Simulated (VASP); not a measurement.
The system is HfC.

```
CELL_PARAMETERS angstrom
0.00000 2.32500 2.32500
2.32500 0.00000 2.32500
2.32500 2.32500 0.00000
ATOMIC_POSITIONS crystal
Hf 0.50000 0.50000 0.50000
C 0.00000 0.00000 0.00000
```

* Program: VASP 6.6.1
* Task: relaxation of cell and atoms
* Functional: LDA
* Potentials or basis: VASP PAW LDA potentials, release 64 (Hf_pv, C)
* Cutoff: 600 eV
* k mesh: 10 × 10 × 10
* Occupations: fermi-dirac, width 0.05 eV
* Spin: no spin polarisation

At the start: pressure -11.7 GPa; volume 12.57 Å³/atom.

**Question.** Where does the relaxation end?

**Answer.** Over 3 steps the energy falls by 22.4 meV/atom and the volume is 11.99 Å³/atom (-4.6 %); space group Fm-3m (No. 225, to 0.1 Å) before and after.

The path:
```tsv
step	energy change (eV)	largest force (eV/Å)	pressure (GPa)	volume (Å³)
1	0.0000	0.0000	-11.66	25.14
2	0.1157	0.0000	27.68	21.95
3	-0.0448	0.0000	-0.35	23.98
```

Final structure:
```
Hf C
1.0
     0.00000    2.28892    2.28892
     2.28892    0.00000    2.28892
     2.28892    2.28892    0.00000
Hf C
1 1
Direct
  0.50000 0.50000 0.50000
  0.00000 0.00000 0.00000
```

The LDA cell relaxation behind this (2 atoms in its input) took 65 s of wall time on one MPI rank of Intel Xeon 8481C. Launch command: `mpirun -np 1 vasp_std > vasp.out`. The host was shared with other jobs.
